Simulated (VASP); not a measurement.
Crystal: Nb.

```
Nb
1.0
    -1.66395    1.66395    1.66395
     1.66395   -1.66395    1.66395
     1.66395    1.66395   -1.66395
Nb
1
Direct
  0.00000 0.00000 0.00000
```

* Program: VASP 6.6.1
* Task: relaxation of cell and atoms
* Functional: r2SCAN
* Potentials or basis: VASP PAW PBE potentials, release 64 (Nb_sv)
* Cutoff: 550 eV
* k mesh: 9 × 9 × 9
* Occupations: methfessel-paxton, width 0.02 eV
* Spin: no spin polarisation

At the start: pressure -4.1 GPa; volume 18.43 Å³/atom.

Question: How do energy, volume and symmetry change on relaxing?

Answer: Over 3 steps the energy falls by 5.3 meV/atom and the volume is 18.01 Å³/atom (-2.3 %); space group Im-3m (No. 229, to 0.1 Å) before and after.

The path:
```tsv
step	energy change (eV)	largest force (eV/Å)	pressure (GPa)	volume (Å³)
1	0.0000	0.0000	-4.07	18.43
2	0.0142	0.0000	7.97	17.21
3	-0.0053	0.0000	0.15	18.01
```

Final structure:
```
Nb
1.0
    -1.65126    1.65126    1.65126
     1.65126   -1.65126    1.65126
     1.65126    1.65126   -1.65126
Nb
1
Direct
  0.00000 0.00000 0.00000
```

Caveat: the PAW data sets were made with another functional, which shifts forces and pressure a little.

Timing: the r2SCAN cell relaxation behind this took 2 min (wall time) on one MPI rank of Intel Xeon (Emerald Rapids). Launch command: `mpirun -np 1 vasp_std > vasp.out`. The host was shared with other jobs.
